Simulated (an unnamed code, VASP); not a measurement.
## P2Se2O: VASP beside the unnamed code

```xyz
5
Lattice="4.4409 0.0000 0.0000 0.0000 4.4409 0.0000 0.0000 0.0000 6.5656" Properties=species:S:1:pos:R:3 pbc="T T T"
P     2.2204    2.2204    6.5382
P     2.2204    2.2204    2.7870
Se    0.0000    0.0000    1.6456
Se    2.2204    2.2204    4.7559
O     0.0000    0.0000    6.5362
```

Alike in both runs: task relaxation of cell and atoms; functional PBE; dispersion D3(BJ); k mesh 4 × 4 × 4; occupations gaussian, width 0.1 eV; collinear spin.

```csv
,VASP,unnamed code
version,VASP 6.6.1,unnamed code
potentials or method,"VASP PAW PBE potentials, release 64 (P, Se, O)","scalar-relativistic, plane waves, PAW"
plane-wave cutoff (eV),600,420
valence electrons in the cell,28,48
```

The unnamed code gave:

* gap on the k mesh at the Fermi level, each at its own relaxed structure (eV): none
* net moment per atom (μB): 0.00
* relaxed volume (Å³/atom): 18.97
* relaxed length of the cell vector where the two differ most in proportion (Å): 3.690

Task: Which values does VASP return?

Result: gap on the k mesh at the Fermi level, each at its own relaxed structure (eV): none; net moment per atom (μB): 0.00; relaxed volume (Å³/atom): 18.93; relaxed length of the cell vector where the two differ most in proportion (Å): 3.685.

A gap of «none» marks a metal or a gap that the smearing closes. VASP's potentials hold 28 valence electrons a cell and the unnamed code's 48, so a difference there can come from the potentials and not from the codes. The unnamed code's warnings: seeded moment not kept.

Noted on VASP's run: the volume moved by over 15 %.

How long it took:

|  | VASP | unnamed code |
| --- | --- | --- |
| wall time | not given | 180 s |
| run on | 1 core | 1 thread |
| processor | AMD EPYC 9R45 (Zen 5) | Intel Xeon at 2.7 GHz |
| launch command | `mpirun -np 1 vasp_std > vasp.out` | `dft run input.yaml --threads 1 --pin off --max-ram 2560MiB --backend cpu --events-out ev --progress --plain --runs-dir out` |

Each time is that of a single run on a host shared with other jobs, which can slow it. The unnamed code's time covers its whole relaxation, of 12 steps. The unnamed code was a development build. These times show the scale of the cost.
